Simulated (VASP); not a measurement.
# Fe3Ni2 (I4/mmm) in VASP: single point with PBE

Aim: the single point of Fe3Ni2 with PBE.

All numbers are computed with VASP 6.6.1; they aren't measurements. Logs are shortened: lines on timing, memory, paths and dates and some standing lists are left out, and cuts for length are marked.

**1. The cell of the first run**

The structure is tetragonal, space group I4/mmm (No. 139). The conventional cell has a = 4.237 Å, b = 4.237 Å, c = 6.702 Å, α = 90.00°, β = 90.00°, γ = 90.00°. Fe (site symmetry 4/mmm) has 2 Fe at 2.01 Å and 4 Ni at 2.12 Å within 2.7 Å. Within 2.7 Å of Fe (site symmetry 4mm) lie 2 Fe at 2.01 to 2.69 Å and 4 Ni at 2.51 Å. Within 2.8 Å of Ni (site symmetry mmm) lie 6 Fe at 2.12 to 2.51 Å.

**2. Single point, PBE, collinear spin, ferrimagnetic start**

Input file INCAR:

```
  ALGO = Fast
  EDIFF = 1E-6
  ENCUT = 520
  GGA = PE
  ISIF = 2
  ISMEAR = 0
  ISPIN = 2
  LASPH = T
  LCHARG = F
  LMAXMIX = 4
  LORBIT = 11
  LREAL = F
  LWAVE = F
  MAGMOM = -4 -4 -4 2 -2
  NBANDS = 34
  NELM = 150
  PREC = Accurate
  SIGMA = 0.1
```

Input file KPOINTS:

```
k-points
0
Gamma
  6 6 6
```

Input file POSCAR:

```
Fe3Ni2
1.0
   -2.1184011300      2.1184011300      3.3509665500
    2.1184011300     -2.1184011300      3.3509665500
    2.1184011300      2.1184011300     -3.3509665500
Fe Ni
3 2
Direct
    0.0000000000      0.0000000000      0.0000000000
    0.2991897000      0.2991897000      0.0000000000
    0.7008103000      0.7008103000      0.0000000000
    0.5000000000      0.0000000000      0.5000000000
    0.0000000000      0.5000000000      0.5000000000
```

Potentials or basis: VASP PAW PBE potentials, release 64 (Fe, Ni).

Command:

```bash
cat potpaw_PBE.64/Fe/POTCAR potpaw_PBE.64/Ni/POTCAR > POTCAR
mpirun -np 1 vasp_std > vasp.out
```

OUTCAR:

```text
EDIFF = 1E-6
   ENCUT = 520
   GGA = PE
   ISIF = 2
   ISMEAR = 0
   ISPIN = 2
   LASPH = T
   LORBIT = 11
   LREAL = F
   NELM = 150
   PREC = Accurate

 ion  position               nearest neighbor table
   1  0.000  0.000  0.000-   2 2.01   3 2.01   4 2.12   5 2.12   5 2.12   4 2.12
   2  0.299  0.299  0.000-   1 2.01   4 2.51   5 2.51   4 2.51   5 2.51   3 2.69   4 2.92   5 2.92
                             5 2.92   4 2.92   3 3.07   3 3.07   3 3.07   3 3.07
   3  0.701  0.701  0.000-   1 2.01   4 2.51   5 2.51   4 2.51   5 2.51   2 2.69   4 2.92   5 2.92
                             4 2.92   5 2.92   2 3.07   2 3.07   2 3.07   2 3.07
   4  0.500  0.000  0.500-   1 2.12   1 2.12   2 2.51   3 2.51   2 2.51   3 2.51   2 2.92   3 2.92
                             2 2.92   3 2.92   5 3.00   5 3.00   5 3.00   5 3.00
   5  0.000  0.500  0.500-   1 2.12   1 2.12   2 2.51   3 2.51   3 2.51   2 2.51   2 2.92   3 2.92
                             3 2.92   2 2.92   4 3.00   4 3.00   4 3.00   4 3.00

  LATTYP: Found a body centered tetragonal cell.
 ALAT       =     4.2368022600
 C/A-ratio  =     1.5818375956

  Lattice vectors:

 A1 = (  -2.1184011300,   2.1184011300,   3.3509665500)
 A2 = (   2.1184011300,  -2.1184011300,   3.3509665500)
 A3 = (   2.1184011300,   2.1184011300,  -3.3509665500)

Analysis of symmetry for initial positions (statically):
=====================================================================
 Subroutine PRICEL returns:
 Original cell was already a primitive cell.

 Routine SETGRP: Setting up the symmetry group for a
 body centered tetragonal supercell.

 Subroutine GETGRP returns: Found 16 space group operations
 (whereof 16 operations were pure point group operations)
 out of a pool of 16 trial point group operations.

The static configuration has the point symmetry D_4h.

Analysis of symmetry for dynamics (positions and initial velocities):
=====================================================================
 Subroutine PRICEL returns:
 Original cell was already a primitive cell.

 Routine SETGRP: Setting up the symmetry group for a
 body centered tetragonal supercell.

 Subroutine GETGRP returns: Found 16 space group operations
 (whereof 16 operations were pure point group operations)
 out of a pool of 16 trial point group operations.

The dynamic configuration has the point symmetry D_4h.

Analysis of structural, dynamic, and magnetic symmetry:
=====================================================================
 Subroutine PRICEL returns:
 Original cell was already a primitive cell.

 Routine SETGRP: Setting up the symmetry group for a
 body centered tetragonal supercell.

 Subroutine GETGRP returns: Found  8 space group operations
 (whereof  8 operations were pure point group operations)
 out of a pool of 16 trial point group operations.

The overall configuration has the point symmetry D_2h.

 Subroutine INISYM returns: Found  8 space group operations
 (whereof  8 operations are pure point group operations),
 and found     1 'primitive' translations

----------------------------------------------------------------------------------------

                                     Primitive cell

  volume of cell :      60.1515

  direct lattice vectors                    reciprocal lattice vectors
    -2.118401130  2.118401130  3.350966550     0.000000000  0.236027064  0.149210681
     2.118401130 -2.118401130  3.350966550     0.236027064  0.000000000  0.149210681
     2.118401130  2.118401130 -3.350966550     0.236027064  0.236027064  0.000000000

  length of vectors
     4.494910846  4.494910846  4.494910846     0.279235747  0.279235747  0.333792676

  position of ions in fractional coordinates (direct lattice)
     0.000000000  0.000000000  0.000000000
     0.299189700  0.299189700  0.000000000
     0.700810300  0.700810300  0.000000000
     0.500000000  0.000000000  0.500000000
     0.000000000  0.500000000  0.500000000

  ion indices of the primitive-cell ions
   primitive index   ion index
                 1           1
                 2           2
                 3           3
                 4           4
                 5           5

----------------------------------------------------------------------------------------

 KPOINTS: k-points

Automatic generation of k-mesh.
 Grid dimensions read from file:
 generate k-points for:    6    6    6

 Generating k-lattice:

  Cartesian coordinates                     Fractional coordinates (reciprocal lattice)
     0.000000000  0.039337844  0.024868447     0.166666667  0.000000000  0.000000000
     0.039337844  0.000000000  0.024868447     0.000000000  0.166666667  0.000000000
     0.039337844  0.039337844  0.000000000     0.000000000  0.000000000  0.166666667

  Length of vectors
     0.046539291  0.046539291  0.055632113

  Shift w.r.t. Gamma in fractional coordinates (k-lattice)
     0.000000000  0.000000000  0.000000000

 Subroutine IBZKPT returns following result:
 ===========================================

 Found     46 irreducible k-points:

 Following reciprocal coordinates:
            Coordinates               Weight
  0.000000  0.000000  0.000000      1.000000
  0.166667 -0.000000  0.000000      4.000000
 -0.000000  0.166667  0.000000      4.000000
  0.333333 -0.000000  0.000000      4.000000
 -0.000000  0.333333  0.000000      4.000000
  0.500000 -0.000000  0.000000      2.000000
[... 16 lines left out ...]
 -0.166667 -0.333333 -0.166667      4.000000
 -0.166667  0.166667  0.166667      2.000000
 [... further k-points ...]
   k-points           NKPTS =     46   k-points in BZ     NKDIM =     46   number of bands    NBANDS=     34
   number of dos      NEDOS =    301   number of ions     NIONS =      5
   total plane-waves  NPLWV =  46656
   dimension x,y,z NGX =    36 NGY =   36 NGZ =   36
   dimension x,y,z NGXF=    72 NGYF=   72 NGZF=   72
   ions per type =               3   2
   NGX,Y,Z   is equivalent  to a cutoff of  13.31, 13.31, 13.31 a.u.
   NGXF,Y,Z  is equivalent  to a cutoff of  26.63, 26.63, 26.63 a.u.
 SYSTEM =  unknown system
   PREC   = accura    normal or accurate (medium, high low for compatibility)
   ISTART =      0    job   : 0-new  1-cont  2-samecut
   ICHARG =      2    charge: 1-file 2-atom 10-const
   ISPIN  =      2    spin polarized calculation?
   LNONCOLLINEAR =      F non collinear calculations
   LSORBIT =      F    spin-orbit coupling
   LASPH  =      T    aspherical Exc in radial PAW
   ENCUT  =  520.0 eV  38.22 Ry    6.18 a.u.   8.36  8.36  8.36*2*pi/ulx,y,z
   NELM   =    150;   NELMIN=  2; NELMDL= -5     # of ELM steps
   EDIFF  = 0.1E-05   stopping-criterion for ELM
   LREAL  =      F    real-space projection
   EDIFFG = 0.1E-04   stopping-criterion for IOM
   NSW    =      0    number of steps for IOM
   IBRION =     -1    ionic relax: 0-MD 1-quasi-New 2-CG
   NFREE  =      0    steps in history (QN), initial steepest desc. (CG)
   ISIF   =      2    stress and relaxation
   ISYM   =      2    0-nonsym 1-usesym 2-fastsym
   POTIM  = 0.5000    time-step for ionic-motion
   TEBEG  =    0.0;   TEEND  =   0.0 temperature during run
   PSTRESS=    0.0 pullay stress
   NELECT =      44.0000    total number of electrons
   NUPDOWN=      -1.0000    fix difference up-down
   EMIN   =  10.00;   EMAX   =-10.00  energy-range for DOS
   EFERMI =   0.00;   METHOD = LEGACY
   ISMEAR =     0;   SIGMA  =   0.10  broadening in eV -4-tet -1-fermi 0-gaus
   EFERMI_NEDOS =   21; number of points for ismear=-14 and -15
   IALGO  =     68    algorithm
   IMIX   =      4    mixing-type and parameters
     AMIX     =   0.40;   BMIX     =  1.00
     AMIX_MAG =   1.60;   BMIX_MAG =  1.00
  volume/ion in A,a.u.               =      12.03        81.18
  Fermi-wavevector in a.u.,A,eV,Ry     =   1.475062  2.787463 29.603657  2.175807
  Thomas-Fermi vector in A             =   2.589757
   LORBIT       =     11    0 simple, 1 ext, 2 COOP (PROOUT), +10 PAW based schemes
   GGA     = PE    functional components
   LHFCALC =     F    Hartree Fock is set to
   AEXX    =    0.0000 exact exchange contribution
   IVDW    =     0    specifies the selected vdW correction
   LEPSILON=     F    determine dielectric tensor
   LRPA    =     F    only Hartree local field effects (RPA)
 spin polarized calculation
 RMM-DIIS sequential band-by-band and
 Gauss-broadening in eV      SIGMA  =   0.10
  energy-cutoff  :      520.00
  volume of cell :       60.15
 maximum number of plane-waves:      1637
 NGX is ok and might be reduce to    36
   NGX = 17   NGY = 17   NGZ = 17

 number of electron      44.0000000 magnetization     -12.0000000

 number of electron      43.9999985 magnetization      -7.6540392

 Free energy of the ion-electron system (eV)
  ---------------------------------------------------
  ext. energy  EPLUGINS =         0.00000000
  ---------------------------------------------------
  free energy    TOTEN  =       -31.09274123 eV

  energy without entropy =      -31.05002306  energy(sigma->0) =      -31.07138215

 E-fermi :   6.7506     XC(G=0): -12.6170

 val. band max:        6.7434304256   @ k =   0.3333   0.1667   0.1667
 cond. band min:       6.7522366660   @ k =   0.1667   0.1667   0.1667
 fundamental gap:      0.0088062404
 Fermi energy:         6.7506288769

 spin component 1

 k-point     1 :       0.0000    0.0000    0.0000
  band No.  band energies     occupation
      1      -1.5822      1.00000
      2       2.5356      1.00000
      3       2.9224      1.00000
      4       3.0240      1.00000
      5       3.0242      1.00000
      6       3.0918      1.00000
[... 26 lines left out ...]
     33      14.3561      0.00000
     34      14.6922      0.00000

 k-point     2 :       0.1667   -0.0000    0.0000
  band No.  band energies     occupation
      1      -1.2299      1.00000
      2       2.6719      1.00000
      3       2.9581      1.00000
      4       3.0485      1.00000
      5       3.0575      1.00000
      6       3.2561      1.00000
[... 26 lines left out ...]
     33      14.5950      0.00000
     34      14.6932      0.00000
[... 775 lines left out ...]
     33      15.9122      0.00000
     34      19.2272      0.00000

 k-point    24 :      -0.1667    0.1667    0.1667
  band No.  band energies     occupation
      1      -0.5957      1.00000
      2       2.8632      1.00000
      3       2.9485      1.00000
      4       3.0470      1.00000
      5       3.0993      1.00000
      6       3.6534      1.00000
[... 26 lines left out ...]
     33      14.7390      0.00000
     34      14.8919      0.00000

 [... further k-points ...]

 spin component 2

 k-point     1 :       0.0000    0.0000    0.0000
  band No.  band energies     occupation
      1      -1.7394      1.00000
      2       1.4784      1.00000
      3       2.0310      1.00000
      4       2.0311      1.00000
      5       2.0861      1.00000
      6       2.1807      1.00000
[... 26 lines left out ...]
     33      13.5254      0.00000
     34      14.4497      0.00000

 k-point     2 :       0.1667   -0.0000    0.0000
  band No.  band energies     occupation
      1      -1.3884      1.00000
      2       1.6198      1.00000
      3       1.9969      1.00000
      4       2.0319      1.00000
      5       2.1557      1.00000
      6       2.3165      1.00000
[... 26 lines left out ...]
     33      14.0693      0.00000
     34      14.1680      0.00000
[... 775 lines left out ...]
     33      15.1676      0.00000
     34      18.5989      0.00000

 k-point    24 :      -0.1667    0.1667    0.1667
  band No.  band energies     occupation
      1      -0.7655      1.00000
      2       1.9018      1.00000
      3       2.0009      1.00000
      4       2.0368      1.00000
      5       2.1283      1.00000
      6       2.4675      1.00000
[... 26 lines left out ...]
     33      14.0484      0.00000
     34      14.2631      0.00000

 [... further k-points ...]
[... 5 lines left out ...]
  --------------------------------------------------------------------------------------
  -------------------------------------------------------------------------------------
  Total        5.6468636      5.6449476      9.2872669      0.0000000      0.0000000      0.0000000
  in kB      150.4081584    150.3571268    247.3728453      0.0000000      0.0000000      0.0000000
  external PRESSURE =     182.7127102 kB  Pullay stress =       0.0000000 kB

 VOLUME and BASIS-vectors are now :
 -----------------------------------------------------------------------------
  energy-cutoff  :      520.00
  volume of cell :       60.15
      direct lattice vectors                 reciprocal lattice vectors
    -2.118401130  2.118401130  3.350966550     0.000000000  0.236027064  0.149210681
     2.118401130 -2.118401130  3.350966550     0.236027064  0.000000000  0.149210681
     2.118401130  2.118401130 -3.350966550     0.236027064  0.236027064  0.000000000

 POSITION                                       TOTAL-FORCE (eV/Angst)
 -----------------------------------------------------------------------------------
      0.00000      0.00000      0.00000        -0.000000     -0.000000      0.000000
      0.00000      0.00000      2.00515         0.000000      0.000000      2.773274
      0.00000      0.00000      4.69678        -0.000000     -0.000000     -2.773274
      0.00000      2.11840      0.00000        -0.000000     -0.000000     -0.000000
      2.11840      0.00000      0.00000        -0.000000     -0.000000      0.000000
 -----------------------------------------------------------------------------------
    total drift:                               -0.000000     -0.000000     -0.000000

  FREE ENERGIE OF THE ION-ELECTRON SYSTEM (eV)
  ---------------------------------------------------
  free  energy   TOTEN  =       -31.0927412345 eV

  energy  without entropy=      -31.0500230633  energy(sigma->0) =      -31.07138215

 total charge

# of ion       s       p       d       tot
------------------------------------------
    1        0.666   0.651   6.631   7.948
    2        0.431   0.418   6.255   7.104
    3        0.431   0.418   6.255   7.104
    4        0.531   0.495   8.395   9.420
    5        0.531   0.495   8.395   9.420
--------------------------------------------------
tot          2.590   2.476  35.930  40.996

 magnetization (x)

# of ion       s       p       d       tot
------------------------------------------
    1       -0.006   0.014  -1.783  -1.775
    2       -0.023   0.002  -2.447  -2.468
    3       -0.023   0.002  -2.447  -2.468
    4        0.026   0.020  -0.504  -0.458
    5        0.026   0.020  -0.504  -0.458
--------------------------------------------------
tot         -0.000   0.057  -7.685  -7.628
```

Wall time 9.6 min (1 thread of Oxide Virtual Turin-like, shared host); peak memory 0.3 GiB.

What came out:

| Quantity | Value |
| --- | --- |
| Free energy | -31.0927 eV |
| Pressure | 18.3 GPa |
| Largest force | 2.773 eV/Å |
| Net moment | -7.65 μB per cell |
| Site moments | Fe -1.77, -2.47; Ni -0.46 μB |
| Valence electrons inside the program's atomic spheres | Fe 7.95, 7.10; Ni 9.42 |

Forces in eV/Å, atoms in the order of the input:
```
Fe   0.000  0.000  0.000
Fe   0.000  0.000  2.773
Fe   0.000  0.000 -2.773
Ni   0.000  0.000  0.000
Ni   0.000  0.000  0.000
```

Stress tensor (GPa, compression positive):
```
15.04  0.00  0.00
 0.00 15.04  0.00
 0.00  0.00 24.74
```

Caveat: forces of over 1 eV/Å act on the atoms, so gaps and moduli don't describe the material at rest.
